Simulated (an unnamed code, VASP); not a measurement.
# One calculation of FeIBr, two programs

The input POSCAR:

```
FeIBr
1.0
    3.7341910151      0.0000000000      0.0000000000
   -1.8670955075      3.2339042816      0.0000000000
    0.0000000000      0.0000000000     30.0400842064
Fe Br I
1 1 1
Direct
    0.0000000000      0.0000000000      0.3006199533
    0.3333333333      0.6666666667      0.3450613279
    0.6666666667      0.3333333333      0.2531177972
```

Contents of INCAR.step1:

```
SYSTEM = FeIBr
  PREC = Accurate
  ENCUT = 520
  ISMEAR = 0
  SIGMA = 0.01
  LREAL = .FALSE.
  LASPH = .TRUE.
  NELM = 60
  LDIPOL = .TRUE.
  IDIPOL = 3
  DIPOL = 0.5 0.5 0.300
  NBANDS = 18
  GGA = PE
  ALGO = Normal
  EDIFF = 1E-4
  LWAVE = .TRUE.
  LCHARG = .FALSE.
```

File INCAR.step2:

```
SYSTEM = FeIBr
  PREC = Accurate
  ENCUT = 520
  EDIFF = 1E-6
  ISMEAR = 0
  SIGMA = 0.01
  LREAL = .FALSE.
  LASPH = .TRUE.
  NELM = 60
  ALGO = Normal
  ISIF = 2
  LWAVE = .FALSE.
  LCHARG = .TRUE.
  LDIPOL = .TRUE.
  IDIPOL = 3
  DIPOL = 0.5 0.5 0.300
  METAGGA = R2SCAN
  LMIXTAU = .TRUE.
  LELF = .TRUE.
  LVHAR = .TRUE.
  LVACPOTAV = .TRUE.
  NBANDS = 18
  ISTART = 1
```

The input KPOINTS:

```
regular mesh
0
G
  12 12 1
  0 0 0
```

Input for the unnamed code:

```yaml
crystal:
  lattice:
    - [3.7341910151, 0.0, 0.0]
    - [-1.8670955075, 3.2339042816, 0.0]
    - [0.0, 0.0, 30.0400842064]
  atoms:
    - { symbol: Fe, position: [0.0, 0.0, 0.3006199533] }
    - { symbol: Br, position: [0.3333333333, 0.6666666667, 0.3450613279] }
    - { symbol: I, position: [0.6666666667, 0.3333333333, 0.2531177972] }
  periodic: [true, true, false]
kpoints:
  mp_grid: { grid: [12, 12, 1] }
  band_path:
    path:
      - [0.0, 0.0, 0.0]
      - [0.5, 0.0, 0.0]
      - [0.3333333333, 0.3333333333, 0.0]
      - [-0.010417, 0.25, 0.0]
      - [0.255208, 0.255208, 0.0]
    npoints: 1
hamiltonian:
  xc: r2scan
scf:
  occupations: { method: fixed }
  n_extra_bands: 4
output:
  forces: true
  stress: true
  eigenvalues: true
```

Alike in both runs: task single point; functional r2SCAN; k mesh 12 × 12 × 1; no spin polarisation.

|  | VASP | unnamed code |
| --- | --- | --- |
| version | VASP 6.6.1 | unnamed code |
| potentials or method | VASP PAW PBE potentials, release 64 (Fe, Br, I) | plane waves, PAW |
| plane-wave cutoff (eV) | 520 | 500 |
| occupations | gaussian, width 0.01 eV | fixed |
| valence electrons in the cell | 22 | 40 |

```tsv
	VASP	unnamed code	unnamed code less VASP
gap on the k mesh at the Fermi level (eV)	1.47	1.49	+0.018
rms of the force components (eV/Å)	0.007	0.000	-0.0067
```

VASP's potentials were made for PBE, not for r2SCAN. Atom by atom the forces differ by 0.007 eV/Å (rms over components). VASP's potentials hold 22 valence electrons a cell and the unnamed code's 40, so a difference there can come from the potentials and not from the codes.

Spin-orbit coupling is off throughout.

Time and hardware:

- unnamed code: 24 s of wall time on 2 threads of an Arm Neoverse V2, started by `dft run input.yaml --threads 2 --pin off --max-ram 2764MiB --backend cpu --events-out ev --progress --plain --runs-dir out`.

Each run was timed once on a shared host, so it is rough. A run may also have computed things that aren't shown. The unnamed code was a development build.
